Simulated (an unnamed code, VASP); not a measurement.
## Zr3Ti2C5 in VASP and in the unnamed code

The input INCAR:

```
SYSTEM = Zr3Ti2C5
  PREC = Accurate
  ENCUT = 520
  EDIFF = 1E-6
  ISMEAR = 0
  SIGMA = 0.2
  LREAL = .False.
  LASPH = .True.
  NELM = 60
  ALGO = Normal
  ISIF = 2
  LWAVE = .False.
  LCHARG = .False.
  GGA = PE
  NBANDS = 51
```

The input KPOINTS:

```
Automatic mesh
0
Gamma
  8 8 8
  0 0 0
```

POSCAR

```
Zr3Ti2C5
1.0
   -1.6182530104      2.8028964335      0.0000000000
   -3.2365060208      0.0000000000      0.0000000000
   -1.6182530104      0.9342988112     13.1385393287
Zr Ti C
3 2 5
Direct
    0.2983198792      0.2983198792      0.1050403623
    0.7016801208      0.7016801208      0.8949596377
    0.5000000000      0.5000000000      0.5000000000
    0.1008387559      0.1008387559      0.6974837324
    0.8991612441      0.8991612441      0.3025162676
    0.5966925026      0.5966925026      0.2099224922
    0.0000000000      0.0000000000      0.0000000000
    0.4033074974      0.4033074974      0.7900775078
    0.7983649756      0.7983649756      0.6049050733
    0.2016350244      0.2016350244      0.3950949267
```

Input for the unnamed code:

```yaml
crystal:
  lattice:
    - [-1.6182530104, 2.8028964335, 0.0]
    - [-3.2365060208, 0.0, 0.0]
    - [-1.6182530104, 0.9342988112, 13.1385393287]
  atoms:
    - { symbol: Zr, position: [0.2983198792, 0.2983198792, 0.1050403623] }
    - { symbol: Zr, position: [0.7016801208, 0.7016801208, 0.8949596377] }
    - { symbol: Zr, position: [0.5, 0.5, 0.5] }
    - { symbol: Ti, position: [0.1008387559, 0.1008387559, 0.6974837324] }
    - { symbol: Ti, position: [0.8991612441, 0.8991612441, 0.3025162676] }
    - { symbol: C, position: [0.5966925026, 0.5966925026, 0.2099224922] }
    - { symbol: C, position: [0.0, 0.0, 0.0] }
    - { symbol: C, position: [0.4033074974, 0.4033074974, 0.7900775078] }
    - { symbol: C, position: [0.7983649756, 0.7983649756, 0.6049050733] }
    - { symbol: C, position: [0.2016350244, 0.2016350244, 0.3950949267] }
basis:
  ecutwfc: 420
kpoints:
  mp_grid: { grid: [8, 8, 8] }
hamiltonian:
  xc: pbe
scf:
  occupations: { method: gaussian, width: 0.2 }
  lower_state_search: "off"
output:
  forces: true
  stress: true
  eigenvalues: true
```

Alike in both runs: task single point; functional PBE; k mesh 8 × 8 × 8; occupations gaussian, width 0.2 eV; no spin polarisation.

|  | VASP | unnamed code |
| --- | --- | --- |
| version | VASP 6.6.1 | unnamed code |
| potentials or method | VASP PAW PBE potentials, release 64 (Zr_sv, Ti_sv, C) | scalar-relativistic, plane waves, PAW |
| plane-wave cutoff (eV) | 520 | 420 |
| valence electrons in the cell | 80 | 80 |

```csv
,VASP,unnamed code,unnamed code less VASP
gap on the k mesh at the Fermi level (eV),none,none,-
pressure (GPa),0.3,0.0,-0.26
"traceless stress, the component that is largest in VASP (GPa)",-0.26,-0.25,+0.016
rms of the force components (eV/Å),0.003,0.003,-0.0006
```

Atom by atom the forces differ by 0.001 eV/Å (rms over components). A gap of «none» marks a metal or a gap that the smearing closes.

How long it took:

|  | VASP | unnamed code |
| --- | --- | --- |
| wall time | not given | 12 s |
| run on | 1 core | 4 threads |
| processor | Intel Xeon 8259CL | Intel Xeon at 2.5 GHz (Skylake/Cascade Lake) |
| launch command | `mpirun -np 1 vasp_std > vasp.out` | `dft run input.yaml --threads 4 --pin off --max-ram 8192MiB --backend cpu --events-out ev --progress --plain --runs-dir out` |

Each time is that of a single run on a shared host, so it is rough. A time includes anything else that the run computed. The unnamed code was a development build. These times show the scale of the cost.
